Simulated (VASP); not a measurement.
Wanted: the native input for a VASP 6.6.1 run.

| Item | Value |
| --- | --- |
| Task | relaxation of the atoms |
| Functional | PBE |
| Dispersion | D3(BJ) |
| Potentials or basis | VASP PAW PBE potentials, release 64 (Si, Ge_d) |
| Cutoff | 520 eV |
| k mesh | 2 × 2 × 2 |
| Occupations | fermi-dirac, width 0.02 eV |
| Spin | no spin polarisation |
| Dipole correction | no |
| Further INCAR settings | LREAL = Auto; ALGO = Normal; EDIFF = 1e-06; IBRION = 2; EDIFFG = -0.08; NSW = 45 |

The structure of Si16Ge (a cell with a defect) lies in POSCAR:

```
Si16Ge
1.0
    0.0000000000      5.4300000000      5.4300000000
    5.4300000000      0.0000000000      5.4300000000
    5.4300000000      5.4300000000      0.0000000000
Si Ge
16 1
Direct
    0.0000000000      0.0000000000      0.0000000000
    0.1250000000      0.1250000000      0.1250000000
    0.0000000000      0.0000000000      0.5000000000
    0.1250000000      0.1250000000      0.6250000000
    0.0000000000      0.5000000000      0.0000000000
    0.1250000000      0.6250000000      0.1250000000
    0.0000000000      0.5000000000      0.5000000000
    0.1250000000      0.6250000000      0.6250000000
    0.5000000000      0.0000000000      0.0000000000
    0.6250000000      0.1250000000      0.1250000000
    0.5000000000      0.0000000000      0.5000000000
    0.6250000000      0.1250000000      0.6250000000
    0.5000000000      0.5000000000      0.0000000000
    0.6250000000      0.6250000000      0.1250000000
    0.5000000000      0.5000000000      0.5000000000
    0.6250000000      0.6250000000      0.6250000000
    0.8090341000      0.3183865000      0.0645123000
```

One way to write it, as run:

INCAR

```
PREC = Accurate
ENCUT = 520
EDIFF = 1E-6
ISMEAR = -1
SIGMA = 0.02
LREAL = Auto
LASPH = True
NELM = 60
ALGO = Normal
ISIF = 2
LWAVE = False
LCHARG = False
GGA = PE
IVDW = 12
IBRION = 2
NSW = 45
EDIFFG = -0.08
```

KPOINTS

```
regular mesh
0
Gamma
  2 2 2
```

Potentials or basis: VASP PAW PBE potentials, release 64 (Si, Ge_d).

Launch:

```sh
$ cat potpaw_PBE.64/Si/POTCAR potpaw_PBE.64/Ge_d/POTCAR > POTCAR
$ mpirun -np 1 vasp_std > vasp.out
```

It gave:

```
Energy gained by relaxing    : 92.4 meV/atom
Ionic steps                  : 18
Pressure after relaxing      : 2.8 GPa
Largest force after relaxing : 0.069 eV/Å
Band gap on the k mesh       : 0.11 eV
Dispersion energy per atom   : -0.333 eV
```

Caveat: the k points lie up to 0.50 Å⁻¹ apart; the relaxation stopped at a loose force limit of 0.08 eV/Å, so its end isn't a converged minimum.

Wall time 46 min on 1 thread of Oxide Virtual Turin-like Processor, on a shared host, peak memory 0.54 GiB.
